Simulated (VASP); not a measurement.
Wanted: the native input for a VASP 6.6.1 run.

| Item | Value |
| --- | --- |
| Task | single point |
| Functional | PBE |
| Potentials or basis | VASP PAW PBE potentials, release 64 (Ge_d) |
| Cutoff | 410 eV |
| k mesh | 10 × 8 × 10 |
| Occupations | gaussian, width 0.1 eV |
| Spin | no spin polarisation |
| Dipole correction | no |
| k mesh for the DOS | 15 × 12 × 15 |
| Occupations for the DOS | tetrahedron |
| Further INCAR settings | ALGO = Normal; EDIFF = 1e-06 |

Ge:

```
Ge
1.0
     4.07403    0.00000    0.00000
     0.00000    5.76155    0.00000
     0.00000    0.00000    4.07403
Ge
4
Direct
  0.00000 0.00000 0.00000
  0.50000 0.25000 0.00000
  0.50000 0.50000 0.50000
  0.00000 0.75000 0.50000
```

These files were run (other wordings do the same):

POSCAR

```
Ge
1.0
    4.0740339105      0.0000000000      0.0000000000
    0.0000000000      5.7615540344      0.0000000000
    0.0000000000      0.0000000000      4.0740339105
Ge
4
Direct
    0.0000000000      0.0000000000      0.0000000000
    0.5000000000      0.2500000000      0.0000000000
    0.5000000000      0.5000000000      0.5000000000
    0.0000000000      0.7500000000      0.5000000000
```

INCAR.step1

```
  PREC = Accurate
  ENCUT = 410
  EDIFF = 1E-6
  ISMEAR = 0
  SIGMA = 0.1
  LREAL = F
  LASPH = T
  NELM = 120
  ALGO = Normal
  ISIF = 2
  LWAVE = F
  LCHARG = T
  GGA = PE
  NBANDS = 36
  GGA_COMPAT = F
  NEDOS = 2001
  LORBIT = 11
```

KPOINTS.step1

```
regular mesh
0
Gamma
  10 8 10
```

INCAR.step2

```
  PREC = Accurate
  ENCUT = 410
  EDIFF = 1E-6
  ISMEAR = -5
  SIGMA = 0.1
  LREAL = F
  LASPH = T
  NELM = 120
  ALGO = Normal
  ISIF = 2
  LWAVE = F
  LCHARG = F
  GGA = PE
  LORBIT = 11
  NEDOS = 1001
  ICHARG = 11
  GGA_COMPAT = F
```

KPOINTS.step2

```
regular mesh
0
Gamma
  15 12 15
```

Potentials or basis: VASP PAW PBE potentials, release 64 (Ge_d).

Run with:

```bash
$ cat potpaw_PBE.64/Ge_d/POTCAR > POTCAR
$ cp INCAR.step1 INCAR
$ cp KPOINTS.step1 KPOINTS
$ mpirun -np 1 vasp_std > vasp.out
$ cp INCAR.step2 INCAR
$ cp KPOINTS.step2 KPOINTS
$ mpirun -np 1 vasp_std > vasp.out
```

Results of the run:

```yaml
Valence_electrons_inside_the_program's_atomic_spheres: Ge 12.36
```

Wall time 5.6 min on 1 thread of Oxide Virtual Turin-like Processor, with other jobs on the host, peak memory 0.42 GiB.
